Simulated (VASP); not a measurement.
# HgTe (P3_221) in VASP: notebook

Runs on HgTe. Level: PBEsol. Tasks: single point.

All numbers are computed with VASP 6.6.1; they aren't measurements. Logs are shortened: lines on timing, memory, paths and dates and some standing lists are left out, and cuts for length are marked.

## Step 1: The cell of the first run

It takes space group P3_221 (No. 154, trigonal). The conventional cell has a = 4.663 Å, b = 4.663 Å, c = 10.408 Å, α = 90.00°, β = 90.00°, γ = 120.00°. Within 3.7 Å of Hg (site symmetry 2) lie 6 Te at 2.72 to 3.68 Å. Within 3.7 Å of Te (site symmetry 2) lie 6 Hg at 2.72 to 3.68 Å.

## Step 2: Single point, PBEsol

INCAR reads:

```
  ALGO = Normal
  EDIFF = 1E-6
  ENCUT = 500
  GGA = PS
  GGA_COMPAT = F
  ISIF = 2
  ISMEAR = -1
  LASPH = T
  LCHARG = F
  LREAL = F
  LWAVE = F
  NBANDS = 36
  NELM = 120
  PREC = Accurate
  SIGMA = 0.02
```

KPOINTS reads:

```
k-points
0
Gamma
  5 5 2
```

POSCAR reads:

```
HgTe
1.0
    4.6629260000      0.0000000000      0.0000000000
   -2.3314630000      4.0382120000      0.0000000000
    0.0000000000      0.0000000000     10.4080030000
Hg Te
3 3
Direct
    0.6883190000      0.6883190000      0.0000000000
    0.3116810000      0.0000000000      0.6666666667
    0.0000000000      0.3116810000      0.3333333333
    0.5137170000      0.5137170000      0.5000000000
    0.4862830000      0.0000000000      0.1666666667
    0.0000000000      0.4862830000      0.8333333333
```

Potentials or basis: VASP PAW PBE potentials, release 64 (Hg, Te).

The run is started by

```console
$ cat potpaw_PBE.64/Hg/POTCAR potpaw_PBE.64/Te/POTCAR > POTCAR
$ mpirun -np 1 vasp_std > vasp.out
```

OUTCAR:

```text
EDIFF = 1E-6
   ENCUT = 500
   GGA = PS
   ISIF = 2
   ISMEAR = -1
   LASPH = T
   LREAL = F
   NELM = 120
   PREC = Accurate

 ion  position               nearest neighbor table
   1  0.688  0.688  0.000-   5 2.72   6 2.72   5 3.34   6 3.34   6 3.68   5 3.68
   2  0.312  0.000  0.667-   6 2.72   4 2.72   6 3.34   4 3.34   6 3.68   4 3.68
   3  0.000  0.312  0.333-   5 2.72   4 2.72   5 3.34   4 3.34   4 3.68   5 3.68
   4  0.514  0.514  0.500-   2 2.72   3 2.72   2 3.34   3 3.34   3 3.68   2 3.68
   5  0.486  0.000  0.167-   3 2.72   1 2.72   3 3.34   1 3.34   3 3.68   1 3.68
   6  0.000  0.486  0.833-   2 2.72   1 2.72   2 3.34   1 3.34   1 3.68   2 3.68

  LATTYP: Found a hexagonal cell.
 ALAT       =     4.6629260000
 C/A-ratio  =     2.2320755251

  Lattice vectors:

 A1 = (   4.6629260000,   0.0000000000,   0.0000000000)
 A2 = (  -2.3314630000,   4.0382120000,   0.0000000000)
 A3 = (   0.0000000000,   0.0000000000,  10.4080030000)

Analysis of symmetry for initial positions (statically):
=====================================================================
 Subroutine PRICEL returns:
 Original cell was already a primitive cell.

 Routine SETGRP: Setting up the symmetry group for a
 hexagonal supercell.

 Subroutine GETGRP returns: Found  6 space group operations
 (whereof  2 operations were pure point group operations)
 out of a pool of 24 trial point group operations.

The static configuration has the point symmetry C_2 .
 The point group associated with its full space group is D_3 .

Analysis of symmetry for dynamics (positions and initial velocities):
=====================================================================
 Subroutine PRICEL returns:
 Original cell was already a primitive cell.

 Routine SETGRP: Setting up the symmetry group for a
 hexagonal supercell.

 Subroutine GETGRP returns: Found  6 space group operations
 (whereof  2 operations were pure point group operations)
 out of a pool of 24 trial point group operations.

The dynamic configuration has the point symmetry C_2 .
 The point group associated with its full space group is D_3 .

 Subroutine INISYM returns: Found  6 space group operations
 (whereof  2 operations are pure point group operations),
 and found     1 'primitive' translations

----------------------------------------------------------------------------------------

                                     Primitive cell

  volume of cell :     195.9815

  direct lattice vectors                    reciprocal lattice vectors
     4.662926000  0.000000000  0.000000000     0.214457617  0.123817175  0.000000000
    -2.331463000  4.038212000  0.000000000     0.000000000  0.247634349  0.000000000
     0.000000000  0.000000000 10.408003000     0.000000000  0.000000000  0.096079911

  length of vectors
     4.662926000  4.662925678 10.408003000     0.247634332  0.247634349  0.096079911

  position of ions in fractional coordinates (direct lattice)
     0.688319000  0.688319000  0.000000000
     0.311681000  0.000000000  0.666666667
     0.000000000  0.311681000  0.333333333
     0.513717000  0.513717000  0.500000000
     0.486283000  0.000000000  0.166666667
     0.000000000  0.486283000  0.833333333

  ion indices of the primitive-cell ions
   primitive index   ion index
                 1           1
                 2           2
                 3           3
                 4           4
                 5           5
                 6           6

----------------------------------------------------------------------------------------

 KPOINTS: k-points

Automatic generation of k-mesh.
 Grid dimensions read from file:
 generate k-points for:    5    5    2

 Generating k-lattice:

  Cartesian coordinates                     Fractional coordinates (reciprocal lattice)
     0.042891523  0.024763435  0.000000000     0.200000000  0.000000000  0.000000000
     0.000000000  0.049526870  0.000000000     0.000000000  0.200000000  0.000000000
     0.000000000  0.000000000  0.048039955     0.000000000  0.000000000  0.500000000

  Length of vectors
     0.049526866  0.049526870  0.048039955

  Shift w.r.t. Gamma in fractional coordinates (k-lattice)
     0.000000000  0.000000000  0.000000000

 Subroutine IBZKPT returns following result:
 ===========================================

 Found     10 irreducible k-points:

 Following reciprocal coordinates:
            Coordinates               Weight
  0.000000  0.000000  0.000000      1.000000
  0.200000 -0.000000  0.000000      6.000000
  0.400000 -0.000000  0.000000      6.000000
  0.200000  0.200000  0.000000      6.000000
  0.400000  0.200000  0.000000      6.000000
  0.000000  0.000000  0.500000      1.000000
  0.200000 -0.000000  0.500000      6.000000
  0.400000 -0.000000  0.500000      6.000000
  0.200000  0.200000  0.500000      6.000000
  0.400000  0.200000  0.500000      6.000000
   k-points           NKPTS =     10   k-points in BZ     NKDIM =     10   number of bands    NBANDS=     36
   number of dos      NEDOS =    301   number of ions     NIONS =      6
   total plane-waves  NPLWV = 103680
   dimension x,y,z NGX =    36 NGY =   36 NGZ =   80
   dimension x,y,z NGXF=    72 NGYF=   72 NGZF=  160
   ions per type =               3   3
   NGX,Y,Z   is equivalent  to a cutoff of  12.83, 12.83, 12.78 a.u.
   NGXF,Y,Z  is equivalent  to a cutoff of  25.67, 25.67, 25.56 a.u.
 SYSTEM =  unknown system
   PREC   = accura    normal or accurate (medium, high low for compatibility)
   ISTART =      0    job   : 0-new  1-cont  2-samecut
   ICHARG =      2    charge: 1-file 2-atom 10-const
   ISPIN  =      1    spin polarized calculation?
   LNONCOLLINEAR =      F non collinear calculations
   LSORBIT =      F    spin-orbit coupling
   LASPH  =      T    aspherical Exc in radial PAW
   ENCUT  =  500.0 eV  36.75 Ry    6.06 a.u.   8.50  8.50 18.98*2*pi/ulx,y,z
   NELM   =    120;   NELMIN=  2; NELMDL= -5     # of ELM steps
   EDIFF  = 0.1E-05   stopping-criterion for ELM
   LREAL  =      F    real-space projection
   EDIFFG = 0.1E-04   stopping-criterion for IOM
   NSW    =      0    number of steps for IOM
   IBRION =     -1    ionic relax: 0-MD 1-quasi-New 2-CG
   NFREE  =      0    steps in history (QN), initial steepest desc. (CG)
   ISIF   =      2    stress and relaxation
   ISYM   =      2    0-nonsym 1-usesym 2-fastsym
   POTIM  = 0.5000    time-step for ionic-motion
   TEBEG  =    0.0;   TEEND  =   0.0 temperature during run
   PSTRESS=    0.0 pullay stress
   NELECT =      54.0000    total number of electrons
   NUPDOWN=      -1.0000    fix difference up-down
   EMIN   =  10.00;   EMAX   =-10.00  energy-range for DOS
   EFERMI =   0.00;   METHOD = LEGACY
   ISMEAR =    -1;   SIGMA  =   0.02  broadening in eV -4-tet -1-fermi 0-gaus
   EFERMI_NEDOS =   21; number of points for ismear=-14 and -15
   IALGO  =     38    algorithm
   IMIX   =      4    mixing-type and parameters
     AMIX     =   0.40;   BMIX     =  1.00
     AMIX_MAG =   1.60;   BMIX_MAG =  1.00
  volume/ion in A,a.u.               =      32.66       220.42
  Fermi-wavevector in a.u.,A,eV,Ry     =   1.065290  2.013106 15.440465  1.134842
  Thomas-Fermi vector in A             =   2.200836
   LORBIT       =      0    0 simple, 1 ext, 2 COOP (PROOUT), +10 PAW based schemes
   GGA     = PS    functional components
   LHFCALC =     F    Hartree Fock is set to
   AEXX    =    0.0000 exact exchange contribution
   IVDW    =     0    specifies the selected vdW correction
   LEPSILON=     F    determine dielectric tensor
   LRPA    =     F    only Hartree local field effects (RPA)
 non-spin polarized calculation
  energy-cutoff  :      500.00
  volume of cell :      195.98
 maximum number of plane-waves:      5018
 NGX is ok and might be reduce to    36
   NGX = 17   NGY = 17   NGZ = 37

 number of electron      54.0000001 magnetization

 Free energy of the ion-electron system (eV)
  ---------------------------------------------------
  ext. energy  EPLUGINS =         0.00000000
  ---------------------------------------------------
  free energy    TOTEN  =       -12.74943442 eV

  energy without entropy =      -12.74943442  energy(sigma->0) =      -12.74943442

 E-fermi :   3.3945     XC(G=0):  -9.2777

 val. band max:        3.0780661682   @ k =   0.0000   0.0000   0.5000
 cond. band min:       3.7110559749   @ k =   0.0000   0.0000   0.0000
 fundamental gap:      0.6329898067
 Fermi energy:         3.3945000493

 k-point     1 :       0.0000    0.0000    0.0000
  band No.  band energies     occupation
      1      -8.8211      2.00000
      2      -7.9663      2.00000
      3      -7.9663      2.00000
      4      -4.1905      2.00000
      5      -4.1905      2.00000
      6      -3.9239      2.00000
[... 28 lines left out ...]
     35       7.5413      0.00000
     36       8.2629      0.00000

 k-point     2 :       0.2000   -0.0000    0.0000
  band No.  band energies     occupation
      1      -8.6430      2.00000
      2      -7.9433      2.00000
      3      -7.8924      2.00000
      4      -4.2239      2.00000
      5      -4.2032      2.00000
      6      -3.8891      2.00000
[... 28 lines left out ...]
     35       7.8075      0.00000
     36       8.2658      0.00000

 k-point     3 :       0.4000   -0.0000    0.0000
  band No.  band energies     occupation
      1      -8.2779      2.00000
      2      -7.9493      2.00000
      3      -7.7680      2.00000
      4      -4.1978      2.00000
      5      -4.1542      2.00000
      6      -3.8982      2.00000
[... 28 lines left out ...]
     35       8.6733      0.00000
     36       9.1642      0.00000
[... 196 lines left out ...]
 k-point     9 :       0.2000    0.2000    0.5000
  band No.  band energies     occupation
      1      -8.2421      2.00000
      2      -8.1854      2.00000
      3      -7.6575      2.00000
      4      -4.4648      2.00000
      5      -3.8716      2.00000
      6      -3.8091      2.00000
[... 28 lines left out ...]
     35       8.5541      0.00000
     36       8.7376      0.00000

 k-point    10 :       0.4000    0.2000    0.5000
  band No.  band energies     occupation
      1      -8.0976      2.00000
      2      -8.0016      2.00000
      3      -7.7387      2.00000
      4      -4.4425      2.00000
      5      -3.8387      2.00000
      6      -3.8080      2.00000
[... 28 lines left out ...]
     35       8.3543      0.00000
     36       9.4917      0.00000

------------------------ aborting loop because EDIFF is reached ----------------------------------------

  FORCE on cell =-STRESS in cart. coord.  units (eV):
  Direction    XX          YY          ZZ          XY          YZ          ZX
  --------------------------------------------------------------------------------------
  -------------------------------------------------------------------------------------
  Total       -1.7210546     -1.7210542     -2.0270782      0.0000000      0.0000000     -0.0000000
  in kB      -14.0698729    -14.0698703    -16.5716613      0.0000000      0.0000000     -0.0000000
  external PRESSURE =     -14.9038015 kB  Pullay stress =       0.0000000 kB

 VOLUME and BASIS-vectors are now :
 -----------------------------------------------------------------------------
  energy-cutoff  :      500.00
  volume of cell :      195.98
      direct lattice vectors                 reciprocal lattice vectors
     4.662926000  0.000000000  0.000000000     0.214457617  0.123817175  0.000000000
    -2.331463000  4.038212000  0.000000000     0.000000000  0.247634349  0.000000000
     0.000000000  0.000000000 10.408003000     0.000000000  0.000000000  0.096079911

 POSITION                                       TOTAL-FORCE (eV/Angst)
 -----------------------------------------------------------------------------------
      1.60479      2.77958      0.00000        -0.018362     -0.031804      0.000000
      1.45335      0.00000      6.93867         0.036725      0.000000      0.000000
     -0.72667      1.25863      3.46933        -0.018362      0.031804      0.000000
      1.19771      2.07450      5.20400         0.007470      0.012939      0.000000
      2.26750      0.00000      1.73467        -0.014941      0.000000     -0.000000
     -1.13375      1.96371      8.67334         0.007470     -0.012939      0.000000
 -----------------------------------------------------------------------------------
    total drift:                                0.000002      0.000002      0.000000

  FREE ENERGIE OF THE ION-ELECTRON SYSTEM (eV)
  ---------------------------------------------------
  free  energy   TOTEN  =       -12.7494344203 eV

  energy  without entropy=      -12.7494344167  energy(sigma->0) =      -12.74943442
```

It took 64 s on 1 thread of Intel Xeon (Emerald Rapids), shared host; peak memory 0.32 GiB.

Results:

```
Free energy            : -12.7494 eV
Pressure               : -1.5 GPa
Largest force          : 0.037 eV/Å
Band gap on the k mesh : 0.63 eV (least direct gap 0.81 eV)
```

Forces on the atoms (eV/Å):
```
Hg  -0.018 -0.032  0.000
Hg   0.037  0.000  0.000
Hg  -0.018  0.032  0.000
Te   0.007  0.013  0.000
Te  -0.015  0.000  0.000
Te   0.007 -0.013  0.000
```

Levels at points of the mesh, in eV from the valence-band top:
```
           k point  band 24  band 25  band 26  band 27  band 28  band 29  band 30  band 31
(0.00, 0.00, 0.00)    -1.24    -0.19    -0.17    -0.17     0.63     2.13     2.13     3.04
(0.00, 0.00, 0.50)    -1.27    -0.27    -0.27     0.00     1.45     1.45     2.04     2.63
```

Caveat: the PAW data sets were made with another functional, which shifts forces and pressure a little; spin-orbit coupling is left out, which moves the levels of the heavy elements. A k mesh can miss the band edges.

## Step 3: Single point, PBEsol

INCAR reads:

```
PREC = Accurate
ENCUT = 500
EDIFF = 1E-6
ISMEAR = -1
SIGMA = 0.02
LREAL = F
LASPH = T
NELM = 120
ALGO = Normal
ISIF = 2
LWAVE = F
LCHARG = F
GGA = PS
NBANDS = 36
GGA_COMPAT = F
```

KPOINTS reads:

```
Automatic mesh
0
Gamma
  5 5 2
```

POSCAR: that of step 2 with these lines changed.

```diff
@@ -2,5 +2,5 @@
 1.0
-    4.6629260000      0.0000000000      0.0000000000
-   -2.3314630000      4.0382120000      0.0000000000
-    0.0000000000      0.0000000000     10.4080030000
+    4.9224979968      0.0000000000      0.0000000000
+   -2.4612489984      4.2630079227      0.0000000000
+    0.0000000000      0.0000000000      9.3392792059
 Hg Te
```

Potentials or basis: VASP PAW PBE potentials, release 64 (Hg, Te).

The run is started by

```console
$ cat potpaw_PBE.64/Hg/POTCAR potpaw_PBE.64/Te/POTCAR > POTCAR
$ mpirun -np 1 vasp_std > vasp.out
```

Run time: 90 s. Hardware: 1 thread of Intel Xeon 8481C, shared host; peak memory 0.31 GiB.

The run converged. Its results:

```yaml
Free_energy: -12.5992 eV
Pressure: -0.8 GPa
Largest_force: 0.045 eV/Å
Band_gap_on_the_k_mesh: 0.64 eV
```

Forces in eV/Å, atoms in the order of the input:
```
Hg  -0.023 -0.039  0.000
Hg   0.045  0.000  0.000
Hg  -0.023  0.039  0.000
Te  -0.022 -0.038  0.000
Te   0.044  0.000  0.000
Te  -0.022  0.038  0.000
```

Stress tensor (GPa, compression positive):
```
-1.52  0.00  0.00
 0.00 -1.52  0.00
 0.00  0.00  0.70
```

Levels at points of the mesh, in eV from the valence-band top:
| k point | band 25 | band 26 | band 27 | band 28 | band 29 | band 30 |
| --- | --- | --- | --- | --- | --- | --- |
| (0.00, 0.00, 0.00) | -0.42 | -0.42 | 0.00 | 0.64 | 1.60 | 1.60 |
| (0.00, 0.00, 0.50) | -0.51 | -0.51 | -0.13 | 1.40 | 1.40 | 1.51 |

Caveat: the PAW data sets were made with another functional, which shifts forces and pressure a little; spin-orbit coupling is left out, which moves the levels of the heavy elements.

## Step 4: Single point, PBEsol

INCAR is that of step 3.

KPOINTS reads:

```
regular mesh
0
Gamma
  5 5 2
```

POSCAR: that of step 3 with these lines changed.

```diff
@@ -2,5 +2,5 @@
 1.0
-    4.9224979968      0.0000000000      0.0000000000
-   -2.4612489984      4.2630079227      0.0000000000
-    0.0000000000      0.0000000000      9.3392792059
+    4.7856905429      0.0000000000      0.0000000000
+   -2.3928452714      4.1445292030      0.0000000000
+    0.0000000000      0.0000000000      9.8808710267
 Hg Te
```

The run is started by

```console
$ cat potpaw_PBE.64/Hg/POTCAR potpaw_PBE.64/Te/POTCAR > POTCAR
$ mpirun -np 1 vasp_std > vasp.out
```

Run time: 1.7 min. Hardware: 1 thread of Intel Xeon 8481C, shared host; peak memory 0.31 GiB.

The run converged. Its results:

* Free energy: -12.7185 eV
* Pressure: -1.1 GPa
* Largest force: 0.046 eV/Å
* Band gap on the k mesh: 0.70 eV (least direct gap 0.71 eV)

Forces in eV/Å, atoms in the order of the input:
```
Hg  -0.023 -0.040  0.000
Hg   0.046  0.000  0.000
Hg  -0.023  0.040  0.000
Te   0.007  0.012  0.000
Te  -0.014  0.000  0.000
Te   0.007 -0.012  0.000
```

Stress tensor (GPa, compression positive):
```
-1.46  0.00  0.00
 0.00 -1.46  0.00
 0.00  0.00 -0.30
```

Levels at points of the mesh, in eV from the valence-band top:
```csv
k point,band 23,band 24,band 25,band 26,band 27,band 28,band 29,band 30,band 31,band 32
"(0.00, 0.00, 0.00)",-1.40,-1.40,-0.24,-0.24,-0.01,0.70,1.95,1.95,2.83,2.83
"(0.00, 0.00, 0.50)",-1.43,-1.43,-0.32,-0.32,0.00,1.50,1.50,1.82,2.23,3.74
```

Caveat: the PAW data sets were made with another functional, which shifts forces and pressure a little; spin-orbit coupling is left out, which moves the levels of the heavy elements. A k mesh can miss the band edges.

(Continued in part 2 of 2.)
